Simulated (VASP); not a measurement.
Input of a VASP 6.6.1 run:

The input INCAR:

```
PREC = Accurate
ENCUT = 500
EDIFF = 1E-7
ISMEAR = -1
SIGMA = 0.03
LREAL = F
LASPH = T
NELM = 120
ALGO = Normal
ISIF = 3
LWAVE = F
LCHARG = F
LDIPOL = T
IDIPOL = 3
DIPOL = 0.5 0.5 0.500
GGA = PE
IBRION = 2
NSW = 80
EDIFFG = -0.01
GGA_COMPAT = F
NELMIN = 4
NELMDL = -8
```

Contents of KPOINTS:

```
regular mesh
0
Gamma
  8 8 1
```

POSCAR

```
TePb
1.0
    4.2600000000      0.0000000000      0.0000000000
    0.0000000000      4.2600000000      0.0000000000
    0.0000000000      0.0000000000     22.0000000000
Pb Te
1 1
Direct
    0.0000000000      0.0000000000      0.5000000000
    0.5000000000      0.5000000000      0.5000000000
```

Potentials or basis: VASP PAW PBE potentials, release 64 (Pb_d, Te).

Launch:

```sh
$ cat potpaw_PBE.64/Pb_d/POTCAR potpaw_PBE.64/Te/POTCAR > POTCAR
$ mpirun -np 1 vasp_std > vasp.out
```

Question: What does it give for the space group after relaxing (to 0.1 Å)?

Answer: P4/mmm (No. 123).

Question: Predict the relaxed cell.

Answer: a = 4.492 Å, b = 4.492 Å, c = 21.991 Å, α = 90.00°, β = 90.00°, γ = 90.00°.

Question: Estimate the band gap on the k mesh.

Answer: 0.20 eV.

Final structure:
```yaml
crystal:
  lattice:
    - [4.49232, 0.00000, 0.00000]
    - [0.00000, 4.49232, 0.00000]
    - [0.00000, 0.00000, 21.99068]
  atoms:
    - { symbol: Pb, position: [0.00000, 0.00000, 0.50000] }
    - { symbol: Te, position: [0.50000, 0.50000, 0.50000] }
```

Caveat: the relaxation moved the vacuum too, so the length across it says nothing of the material; spin-orbit coupling is left out, which moves the levels of the heavy elements.

Cost: the PBE cell relaxation behind this (2 atoms in its input) took 11 min of wall time on one MPI rank of Intel Xeon (Emerald Rapids). The host was shared with other jobs.
